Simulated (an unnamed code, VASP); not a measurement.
**BN in VASP and in the unnamed code**

Contents of INCAR:

```
PREC = Accurate
ENCUT = 600
EDIFF = 1E-7
ISMEAR = 0
SIGMA = 0.02
LREAL = F
LASPH = T
NELM = 120
ALGO = Normal
ISIF = 3
LWAVE = F
LCHARG = F
GGA = CA
IBRION = 2
NSW = 100
EDIFFG = -0.005
GGA_COMPAT = F
NELMIN = 4
```

KPOINTS

```
Automatic mesh
0
Gamma
  12 12 12
```

The input POSCAR:

```
BN
1.0
    2.4873444611     -0.0023718162     -0.0083064325
   -1.2384808818      2.1570984649      0.0085735232
   -0.6344422022     -1.0711903917      3.2484900785
B N
1 1
Direct
    0.9908720965      0.9911694013     -0.0065712195
    0.6572769035      0.3247145987      0.9933762195
```

Input for the unnamed code:

```yaml
crystal:
  lattice:
    - [2.4873444595, -0.002371816, -0.0083064443]
    - [-1.238480881, 2.1570984641, 0.0085735351]
    - [-0.6344422161, -1.071190383, 3.2484900464]
  atoms:
    - { symbol: B, position: [0.9908720965, 0.9911694012, -0.0065712197] }
    - { symbol: "N", position: [0.6572769035, 0.3247145988, 0.9933762197] }
basis:
  ecutwfc: 420
kpoints:
  mp_grid: { grid: [12, 12, 12] }
hamiltonian:
  xc: lda
scf:
  occupations: { method: gaussian, width: 0.02 }
output:
  forces: true
  stress: true
  eigenvalues: true
  write_density: true
  write_potential: true
  elf: true
  volumetric_format: npy
relax:
  adjacent_minimum: "off"
  f_tol: 0.005
  max_steps: 80
  cell: { stress_tol: 0.05 }
```

Alike in both runs: task relaxation of cell and atoms; functional LDA; k mesh 12 × 12 × 12; occupations gaussian, width 0.02 eV; no spin polarisation.

|  | VASP | unnamed code |
| --- | --- | --- |
| version | VASP 6.6.1 | unnamed code |
| potentials or method | VASP PAW LDA potentials, release 64 (B, N) | scalar-relativistic, plane waves, PAW |
| plane-wave cutoff (eV) | 600 | 420 |
| valence electrons in the cell | 8 | 8 |

The unnamed code gave:

- gap on the k mesh at the Fermi level, each at its own relaxed structure (eV): 4.00
- relaxed volume (Å³/atom): 8.65
- relaxed length of the cell vector where the two differ most in proportion (Å): 3.525

Problem. Estimate VASP's values.

Solution. gap on the k mesh at the Fermi level, each at its own relaxed structure (eV): 3.32; relaxed volume (Å³/atom): 8.72; relaxed length of the cell vector where the two differ most in proportion (Å): 3.479.

LDA's correlation is that of Perdew and Zunger in VASP and of Perdew and Wang (1992) in the unnamed code. One of these differences is far larger than is usual between the two programs; its cause wasn't traced.

How long it took:

|  | VASP | unnamed code |
| --- | --- | --- |
| wall time | not given | 6.4 min |
| run on | 1 core | 1 thread |
| processor | virtual AMD Turin | Intel Xeon Platinum 8259CL (Skylake/Cascade Lake) |
| launch command | `mpirun -np 1 vasp_std > vasp.out` | `dft run input.yaml --threads 1 --pin off --max-ram 3072MiB --backend cpu --events-out ev --progress --plain --runs-dir out` |

Each run was timed once on a shared host, so it is rough. The unnamed code's time covers its whole relaxation, of 26 steps. The unnamed code was a development build. These times show the scale of the cost.
